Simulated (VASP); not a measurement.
# TiAs3 (P6_3/mmc) in VASP: notebook

Runs on TiAs3. Level: PBE. Tasks: single point.

All numbers are computed with VASP 6.6.1; they aren't measurements. Logs are shortened: lines on timing, memory, paths and dates and some standing lists are left out, and cuts for length are marked.

### Step 1. The cell of the first run

The structure is hexagonal, space group P6_3/mmc (No. 194). Conventional cell: a = 6.078 Å, b = 6.078 Å, c = 4.878 Å, α = 90.00°, β = 90.00°, γ = 120.00°. Ti (site symmetry -6m2) has 12 As at 3.00 to 3.04 Å within 4.0 Å. As (site symmetry mm2) has 4 Ti at 3.00 to 3.04 Å and 8 As at 3.01 to 3.04 Å within 4.0 Å.

### Step 2. Single point, PBE

Input file INCAR:

```
PREC = Accurate
ENCUT = 500
EDIFF = 1E-6
ISMEAR = 0
SIGMA = 0.1
LREAL = False
LASPH = True
NELM = 120
ALGO = Normal
ISIF = 2
LWAVE = False
LCHARG = True
GGA = PE
LELF = True
LVHAR = True
NBANDS = 37
GGA_COMPAT = False
```

Input file KPOINTS:

```
Automatic mesh
0
Gamma
  3 3 4
```

Input file POSCAR:

```
TiAs3
1.0
    6.0778422045      0.0000000000      0.0000000000
   -3.0389211023      5.2635657493      0.0000000000
    0.0000000000      0.0000000000      4.8784061335
Ti As
2 6
Direct
    0.3333333333      0.6666666667      0.2500000000
    0.6666666667      0.3333333333      0.7500000000
    0.8330000000      0.6660000000      0.2500000000
    0.1670000000      0.8330000000      0.7500000000
    0.3340000000      0.1670000000      0.2500000000
    0.1670000000      0.3340000000      0.7500000000
    0.8330000000      0.1670000000      0.2500000000
    0.6660000000      0.8330000000      0.7500000000
```

Potentials or basis: VASP PAW PBE potentials, release 64 (Ti_sv, As).

Started as:

```bash
cat potpaw_PBE.64/Ti_sv/POTCAR potpaw_PBE.64/As/POTCAR > POTCAR
mpirun -np 1 vasp_std > vasp.out
```

OUTCAR:

```text
PREC = Accurate
   ENCUT = 500
   EDIFF = 1E-6
   ISMEAR = 0
   LREAL = False
   LASPH = True
   NELM = 120
   ISIF = 2
   GGA = PE

 ion  position               nearest neighbor table
   1  0.333  0.667  0.250-
   2  0.667  0.333  0.750-
   3  0.833  0.666  0.250-
   4  0.167  0.833  0.750-
   5  0.334  0.167  0.250-
   6  0.167  0.334  0.750-
   7  0.833  0.167  0.250-
   8  0.666  0.833  0.750-

  LATTYP: Found a hexagonal cell.
 ALAT       =     6.0778422045
 C/A-ratio  =     0.8026542923

  Lattice vectors:

 A1 = (   6.0778422045,   0.0000000000,   0.0000000000)
 A2 = (  -3.0389211023,   5.2635657493,   0.0000000000)
 A3 = (   0.0000000000,   0.0000000000,   4.8784061335)

Analysis of symmetry for initial positions (statically):
=====================================================================
 Subroutine PRICEL returns:
 Original cell was already a primitive cell.

 Routine SETGRP: Setting up the symmetry group for a
 hexagonal supercell.

 Subroutine GETGRP returns: Found 24 space group operations
 (whereof 12 operations were pure point group operations)
 out of a pool of 24 trial point group operations.

The static configuration has the point symmetry D_3d.
 The point group associated with its full space group is D_6h.

Analysis of symmetry for dynamics (positions and initial velocities):
=====================================================================
 Subroutine PRICEL returns:
 Original cell was already a primitive cell.

 Routine SETGRP: Setting up the symmetry group for a
 hexagonal supercell.

 Subroutine GETGRP returns: Found 24 space group operations
 (whereof 12 operations were pure point group operations)
 out of a pool of 24 trial point group operations.

The dynamic configuration has the point symmetry D_3d.
 The point group associated with its full space group is D_6h.

 Subroutine INISYM returns: Found 24 space group operations
 (whereof 12 operations are pure point group operations),
 and found     1 'primitive' translations

----------------------------------------------------------------------------------------

                                     Primitive cell

  volume of cell :     156.0657

  direct lattice vectors                    reciprocal lattice vectors
     6.077842204  0.000000000  0.000000000     0.164532077  0.094992639  0.000000000
    -3.038921102  5.263565749  0.000000000     0.000000000  0.189985278  0.000000000
     0.000000000  0.000000000  4.878406134     0.000000000  0.000000000  0.204984983

  length of vectors
     6.077842204  6.077842205  4.878406134     0.189985278  0.189985278  0.204984983

  position of ions in fractional coordinates (direct lattice)
     0.333333333  0.666666667  0.250000000
     0.666666667  0.333333333  0.750000000
     0.833000000  0.666000000  0.250000000
     0.167000000  0.833000000  0.750000000
     0.334000000  0.167000000  0.250000000
     0.167000000  0.334000000  0.750000000
     0.833000000  0.167000000  0.250000000
     0.666000000  0.833000000  0.750000000

  ion indices of the primitive-cell ions
   primitive index   ion index
                 1           1
                 2           2
                 3           3
                 4           4
                 5           5
                 6           6
                 7           7
                 8           8

----------------------------------------------------------------------------------------

 KPOINTS: Automatic mesh

Automatic generation of k-mesh.
 Grid dimensions read from file:
 generate k-points for:    3    3    4

 Generating k-lattice:

  Cartesian coordinates                     Fractional coordinates (reciprocal lattice)
     0.054844026  0.031664213  0.000000000     0.333333333  0.000000000  0.000000000
     0.000000000  0.063328426  0.000000000     0.000000000  0.333333333  0.000000000
     0.000000000  0.000000000  0.051246246     0.000000000  0.000000000  0.250000000

  Length of vectors
     0.063328426  0.063328426  0.051246246

  Shift w.r.t. Gamma in fractional coordinates (k-lattice)
     0.000000000  0.000000000  0.000000000

 Subroutine IBZKPT returns following result:
 ===========================================

 Found      9 irreducible k-points:

 Following reciprocal coordinates:
            Coordinates               Weight
  0.000000  0.000000  0.000000      1.000000
  0.333333 -0.000000  0.000000      6.000000
  0.333333  0.333333  0.000000      2.000000
  0.000000  0.000000  0.250000      2.000000
  0.333333 -0.000000  0.250000     12.000000
  0.333333  0.333333  0.250000      4.000000
  0.000000  0.000000  0.500000      1.000000
  0.333333 -0.000000  0.500000      6.000000
  0.333333  0.333333  0.500000      2.000000
   k-points           NKPTS =      9   k-points in BZ     NKDIM =      9   number of bands    NBANDS=     37
   number of dos      NEDOS =    301   number of ions     NIONS =      8
   total plane-waves  NPLWV =  82944
   dimension x,y,z NGX =    48 NGY =   48 NGZ =   36
   dimension x,y,z NGXF=    96 NGYF=   96 NGZF=   72
   ions per type =               2   6
   NGX,Y,Z   is equivalent  to a cutoff of  13.13, 13.13, 12.27 a.u.
   NGXF,Y,Z  is equivalent  to a cutoff of  26.26, 26.26, 24.54 a.u.
 SYSTEM =  unknown system
   PREC   = accura    normal or accurate (medium, high low for compatibility)
   ISTART =      0    job   : 0-new  1-cont  2-samecut
   ICHARG =      2    charge: 1-file 2-atom 10-const
   ISPIN  =      1    spin polarized calculation?
   LNONCOLLINEAR =      F non collinear calculations
   LSORBIT =      F    spin-orbit coupling
   LASPH  =      T    aspherical Exc in radial PAW
   ENCUT  =  500.0 eV  36.75 Ry    6.06 a.u.  11.08 11.08  8.89*2*pi/ulx,y,z
   NELM   =    120;   NELMIN=  2; NELMDL= -5     # of ELM steps
   EDIFF  = 0.1E-05   stopping-criterion for ELM
   LREAL  =      F    real-space projection
   EDIFFG = 0.1E-04   stopping-criterion for IOM
   NSW    =      0    number of steps for IOM
   IBRION =     -1    ionic relax: 0-MD 1-quasi-New 2-CG
   NFREE  =      0    steps in history (QN), initial steepest desc. (CG)
   ISIF   =      2    stress and relaxation
   ISYM   =      2    0-nonsym 1-usesym 2-fastsym
   POTIM  = 0.5000    time-step for ionic-motion
   TEBEG  =    0.0;   TEEND  =   0.0 temperature during run
   PSTRESS=    0.0 pullay stress
   NELECT =      54.0000    total number of electrons
   NUPDOWN=      -1.0000    fix difference up-down
   EMIN   =  10.00;   EMAX   =-10.00  energy-range for DOS
   EFERMI =   0.00;   METHOD = LEGACY
   ISMEAR =     0;   SIGMA  =   0.10  broadening in eV -4-tet -1-fermi 0-gaus
   EFERMI_NEDOS =   21; number of points for ismear=-14 and -15
   IALGO  =     38    algorithm
   IMIX   =      4    mixing-type and parameters
     AMIX     =   0.40;   BMIX     =  1.00
     AMIX_MAG =   1.60;   BMIX_MAG =  1.00
  volume/ion in A,a.u.               =      19.51       131.65
  Fermi-wavevector in a.u.,A,eV,Ry     =   1.149309  2.171880 17.972099  1.320912
  Thomas-Fermi vector in A             =   2.285980
   LORBIT       =      0    0 simple, 1 ext, 2 COOP (PROOUT), +10 PAW based schemes
   GGA     = PE    functional components
   LHFCALC =     F    Hartree Fock is set to
   AEXX    =    0.0000 exact exchange contribution
   IVDW    =     0    specifies the selected vdW correction
   LEPSILON=     F    determine dielectric tensor
   LRPA    =     F    only Hartree local field effects (RPA)
 non-spin polarized calculation
 Gauss-broadening in eV      SIGMA  =   0.10
  energy-cutoff  :      500.00
  volume of cell :      156.07
 maximum number of plane-waves:      3975
 NGX is ok and might be reduce to    48

 number of electron      54.0000010 magnetization

 Free energy of the ion-electron system (eV)
  ---------------------------------------------------
  ext. energy  EPLUGINS =         0.00000000
  ---------------------------------------------------
  free energy    TOTEN  =       -42.76414475 eV

  energy without entropy =      -42.71730966  energy(sigma->0) =      -42.74072721

 E-fermi :   6.5824     XC(G=0): -10.7056

 val. band max:        6.5311206453   @ k =   0.3333   0.3333   0.2500
 cond. band min:       6.5852667640   @ k =   0.3333  -0.0000   0.2500
 fundamental gap:      0.0541461187
 Fermi energy:         6.5823788737

 k-point     1 :       0.0000    0.0000    0.0000
  band No.  band energies     occupation
      1     -51.1270      2.00000
      2     -51.1264      2.00000
      3     -27.4326      2.00000
      4     -27.4326      2.00000
      5     -27.4277      2.00000
      6     -27.4277      2.00000
[... 29 lines left out ...]
     36       9.2547      0.00000
     37       9.4460      0.00000

 k-point     2 :       0.3333   -0.0000    0.0000
  band No.  band energies     occupation
      1     -51.1269      2.00000
      2     -51.1265      2.00000
      3     -27.4332      2.00000
      4     -27.4321      2.00000
      5     -27.4283      2.00000
      6     -27.4271      2.00000
[... 29 lines left out ...]
     36       8.2002      0.00000
     37       8.9407      0.00000

 k-point     3 :       0.3333    0.3333    0.0000
  band No.  band energies     occupation
      1     -51.1267      2.00000
      2     -51.1267      2.00000
      3     -27.4338      2.00000
      4     -27.4302      2.00000
      5     -27.4302      2.00000
      6     -27.4265      2.00000
[... 29 lines left out ...]
     36       8.5992      0.00000
     37       8.6299      0.00000
[... 161 lines left out ...]
 k-point     8 :       0.3333   -0.0000    0.5000
  band No.  band energies     occupation
      1     -51.1267      2.00000
      2     -51.1267      2.00000
      3     -27.4301      2.00000
      4     -27.4301      2.00000
      5     -27.4300      2.00000
      6     -27.4300      2.00000
[... 29 lines left out ...]
     36       8.5122      0.00000
     37       9.6046      0.00000

 k-point     9 :       0.3333    0.3333    0.5000
  band No.  band energies     occupation
      1     -51.1267      2.00000
      2     -51.1267      2.00000
      3     -27.4301      2.00000
      4     -27.4301      2.00000
      5     -27.4300      2.00000
      6     -27.4300      2.00000
[... 29 lines left out ...]
     36       8.5014      0.00000
     37       8.7982      0.00000

------------------------ aborting loop because EDIFF is reached ----------------------------------------

  FORCE on cell =-STRESS in cart. coord.  units (eV):
  Direction    XX          YY          ZZ          XY          YZ          ZX
  --------------------------------------------------------------------------------------
  -------------------------------------------------------------------------------------
  Total       -6.8603409     -6.8603409     -3.4157509      0.0000000      0.0000000      0.0000000
  in kB      -70.4285677    -70.4285677    -35.0662520      0.0000000      0.0000000      0.0000000
  external PRESSURE =     -58.6411291 kB  Pullay stress =       0.0000000 kB

 VOLUME and BASIS-vectors are now :
 -----------------------------------------------------------------------------
  energy-cutoff  :      500.00
  volume of cell :      156.07
      direct lattice vectors                 reciprocal lattice vectors
     6.077842204  0.000000000  0.000000000     0.164532077  0.094992639  0.000000000
    -3.038921102  5.263565749  0.000000000     0.000000000  0.189985278  0.000000000
     0.000000000  0.000000000  4.878406134     0.000000000  0.000000000  0.204984983

 POSITION                                       TOTAL-FORCE (eV/Angst)
 -----------------------------------------------------------------------------------
     -0.00000      3.50904      1.21960        -0.000000     -0.000000      0.000000
      3.03892      1.75452      3.65880         0.000000     -0.000000      0.000000
      3.03892      3.50553      1.21960         0.000000     -1.110931      0.000000
     -1.51642      4.38455      3.65880         0.962095     -0.555466      0.000000
      1.52250      0.87902      1.21960         0.962095      0.555466      0.000000
     -0.00000      1.75803      3.65880        -0.000000      1.110931     -0.000000
      4.55534      0.87902      1.21960        -0.962095      0.555466      0.000000
      1.51642      4.38455      3.65880        -0.962095     -0.555466      0.000000
 -----------------------------------------------------------------------------------
    total drift:                               -0.000000      0.000000     -0.000000

  FREE ENERGIE OF THE ION-ELECTRON SYSTEM (eV)
  ---------------------------------------------------
  free  energy   TOTEN  =       -42.7641447539 eV

  energy  without entropy=      -42.7173096628  energy(sigma->0) =      -42.74072721
```

Wall time 31 s (1 thread of Intel Xeon 8481C, shared host); peak memory 0.28 GiB.

What came out:

* Free energy: -42.7641 eV
* Pressure: -5.9 GPa
* Largest force: 1.111 eV/Å
* Band gap on the k mesh: zero (bands 27 and 28 overlap by 0.86 eV)

Forces on the atoms (eV/Å):
```
Ti   0.000  0.000  0.000
Ti   0.000  0.000  0.000
As   0.000 -1.111  0.000
As   0.962 -0.555  0.000
As   0.962  0.555  0.000
As   0.000  1.111  0.000
As  -0.962  0.555  0.000
As  -0.962 -0.555  0.000
```

Caveat: the k points lie up to 0.40 Å⁻¹ apart, too coarse for converged energies and pressures of a metal; forces of over 1 eV/Å act on the atoms, so gaps and moduli don't describe the material at rest.

### Step 3. Single point, PBE

This run uses another cell than the first one, of 18.40 Å³/atom.

Input file INCAR:

```
PREC     = Accurate       # precision mode
ENCUT    = 500            # plane-wave cutoff, eV
EDIFF    = 1E-6           # SCF threshold, eV
ISMEAR   = 0              # smearing method
SIGMA    = 0.1            # smearing width, eV
LREAL    = False          # projectors in reciprocal space
LASPH    = True           # aspherical terms in the spheres
NELM     = 120            # most SCF steps
ALGO     = Normal         # electronic algorithm
ISIF     = 2              # what is computed and relaxed
LWAVE    = False          # write WAVECAR
LCHARG   = False          # write CHGCAR
GGA      = PE             # functional
NBANDS   = 37             # bands
GGA_COMPAT= False
```

Input file KPOINTS:

```
regular mesh
0
Gamma
  6 6 8
```

Input file POSCAR:

```
TiAs3
1.0
    5.8631439514      0.0000000000      0.0000000000
   -2.9315719757      5.0776316080      0.0000000000
    0.0000000000      0.0000000000      4.9451664151
Ti As
2 6
Direct
    0.3333333333      0.6666666667      0.2500000000
    0.6666666667      0.3333333333      0.7500000000
    0.8159782765      0.6319565531      0.2500000000
    0.1840217235      0.8159782765      0.7500000000
    0.3680434469      0.1840217235      0.2500000000
    0.1840217235      0.3680434469      0.7500000000
    0.8159782765      0.1840217235      0.2500000000
    0.6319565531      0.8159782765      0.7500000000
```

Potentials or basis: VASP PAW PBE potentials, release 64 (Ti_sv, As).

Started as:

```bash
cat potpaw_PBE.64/Ti_sv/POTCAR potpaw_PBE.64/As/POTCAR > POTCAR
mpirun -np 1 vasp_std > vasp.out
```

OUTCAR:

```text
PREC = Accurate
   ENCUT = 500
   EDIFF = 1E-6
   ISMEAR = 0
   LREAL = False
   LASPH = True
   NELM = 120
   ISIF = 2
   GGA = PE

 ion  position               nearest neighbor table
   1  0.333  0.667  0.250-   4 2.90   4 2.90   8 2.90   8 2.90   6 2.90   6 2.90
   2  0.667  0.333  0.750-   7 2.90   7 2.90   5 2.90   5 2.90   3 2.90   3 2.90
   3  0.816  0.632  0.250-   5 2.63   7 2.63   2 2.90   2 2.90
   4  0.184  0.816  0.750-   8 2.63   6 2.63   1 2.90   1 2.90
   5  0.368  0.184  0.250-   7 2.63   3 2.63   2 2.90   2 2.90
   6  0.184  0.368  0.750-   4 2.63   8 2.63   1 2.90   1 2.90
   7  0.816  0.184  0.250-   5 2.63   3 2.63   2 2.90   2 2.90
   8  0.632  0.816  0.750-   4 2.63   6 2.63   1 2.90   1 2.90

  LATTYP: Found a hexagonal cell.
 ALAT       =     5.8631439514
 C/A-ratio  =     0.8434325434

  Lattice vectors:

 A1 = (   5.8631439514,   0.0000000000,   0.0000000000)
 A2 = (  -2.9315719757,   5.0776316080,   0.0000000000)
 A3 = (   0.0000000000,   0.0000000000,   4.9451664151)

[... 193 lines left out ...]
 fundamental gap:      0.0118965428
 Fermi energy:         7.3199534938

 k-point     1 :       0.0000    0.0000    0.0000
  band No.  band energies     occupation
      1     -50.2644      2.00000
      2     -50.2634      2.00000
      3     -26.5818      2.00000
      4     -26.5818      2.00000
      5     -26.5747      2.00000
      6     -26.5747      2.00000
[... 949 lines left out ...]
     36       9.5097      0.00000
     37      10.0680      0.00000

 [... further k-points ...]

------------------------ aborting loop because EDIFF is reached ----------------------------------------

  FORCE on cell =-STRESS in cart. coord.  units (eV):
  Direction    XX          YY          ZZ          XY          YZ          ZX
  --------------------------------------------------------------------------------------
  -------------------------------------------------------------------------------------
  Total        0.2402515      0.2402515      0.1520522      0.0000000      0.0000000      0.0000000
  in kB        2.6145921      2.6145921      1.6547430      0.0000000      0.0000000      0.0000000
  external PRESSURE =       2.2946424 kB  Pullay stress =       0.0000000 kB

 VOLUME and BASIS-vectors are now :
 -----------------------------------------------------------------------------
  energy-cutoff  :      500.00
  volume of cell :      147.22
      direct lattice vectors                 reciprocal lattice vectors
     5.863143951  0.000000000  0.000000000     0.170556959  0.098471106  0.000000000
    -2.931571976  5.077631608  0.000000000     0.000000000  0.196942212  0.000000000
     0.000000000  0.000000000  4.945166415     0.000000000  0.000000000  0.202217664

 POSITION                                       TOTAL-FORCE (eV/Angst)
 -----------------------------------------------------------------------------------
     -0.00000      3.38509      1.23629         0.000000      0.000000      0.000000
      2.93157      1.69254      3.70887         0.000000      0.000000      0.000000
      2.93157      3.20884      1.23629         0.000000      0.039891     -0.000000
     -1.31315      4.14324      3.70887        -0.034546      0.019945      0.000000
      1.61842      0.93439      1.23629        -0.034546     -0.019945      0.000000
      0.00000      1.86879      3.70887         0.000000     -0.039891      0.000000
      4.24473      0.93439      1.23629         0.034546     -0.019945     -0.000000
      1.31315      4.14324      3.70887         0.034546      0.019945     -0.000000
 -----------------------------------------------------------------------------------
    total drift:                               -0.000000      0.000000     -0.000000

  FREE ENERGIE OF THE ION-ELECTRON SYSTEM (eV)
  ---------------------------------------------------
  free  energy   TOTEN  =       -44.0979411530 eV

  energy  without entropy=      -44.0658518698  energy(sigma->0) =      -44.08189651
```

stdout:

```text
POSCAR found type information on POSCAR TiAs
 POSCAR found :  2 types and       8 ions
 scaLAPACK will be used
 LDA part: xc-table for (Slater+PW92), standard interpolation
 POSCAR, INCAR and KPOINTS ok, starting setup
 FFT: planning ... GRIDC
 FFT: planning ... GRID_SOFT
 FFT: planning ... GRID
 WAVECAR not read
 entering main loop
```

Wall time 3.5 min (1 thread of Intel Xeon 8481C, shared host); peak memory 0.35 GiB.

Results:

* Free energy: -44.0979 eV
* Pressure: 0.2 GPa
* Largest force: 0.040 eV/Å
* Band gap on the k mesh: zero (bands 27 and 28 overlap by 1.25 eV)

Forces in eV/Å, atoms in the order of the input:
```
Ti   0.000  0.000  0.000
Ti   0.000  0.000  0.000
As   0.000  0.040  0.000
As  -0.035  0.020  0.000
As  -0.035 -0.020  0.000
As   0.000 -0.040  0.000
As   0.035 -0.020  0.000
As   0.035  0.020  0.000
```

The gap in the log of VASP goes by the Fermi energy; the results here count the filled bands.